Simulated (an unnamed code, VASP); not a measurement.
# One calculation of KAs3, two programs

```
K As
1.0
     4.59153    0.00000    0.00000
     0.00000    4.59153    0.00000
     0.00000    0.00000    4.59153
K As
1 3
Direct
  0.00000 0.00000 0.00000
  0.00000 0.50000 0.50000
  0.50000 0.00000 0.50000
  0.50000 0.50000 0.00000
```

Alike in both runs: task relaxation of cell and atoms; functional PBE; k mesh 10 × 10 × 10; occupations gaussian, width 0.1 eV; no spin polarisation.

|  | VASP | unnamed code |
| --- | --- | --- |
| version | VASP 6.6.1 | unnamed code |
| potentials or method | VASP PAW PBE potentials, release 64 (K_sv, As) | scalar-relativistic, plane waves, PAW |
| plane-wave cutoff (eV) | 600 | 420 |
| valence electrons in the cell | 24 | 54 |

```tsv
	VASP	unnamed code	unnamed code less VASP
gap on the k mesh at the Fermi level, each at its own relaxed structure (eV)	none	none	-
relaxed volume (Å³/atom)	22.24	22.17	-0.071
relaxed length of the cell vector where the two differ most in proportion (Å)	4.464	4.460	-0.0047
```

A gap of «none» marks a metal or a gap that the smearing closes. VASP's potentials hold 24 valence electrons a cell and the unnamed code's 54, so a difference there can come from the potentials and not from the codes.

Time and hardware:

|  | VASP | unnamed code |
| --- | --- | --- |
| wall time | not given | 41 s |
| run on | 1 core | 1 thread |
| processor | virtual AMD Turin | Arm Neoverse V1 |
| launch command | `mpirun -np 1 vasp_std > vasp.out` | `dft run input.yaml --threads 1 --pin off --max-ram 2560MiB --backend cpu --events-out ev --progress --plain --runs-dir out` |

Each run was timed once on a shared host, so it is rough. The unnamed code's time covers its whole relaxation, of 4 steps. The unnamed code was a development build. These times show the scale of the cost.
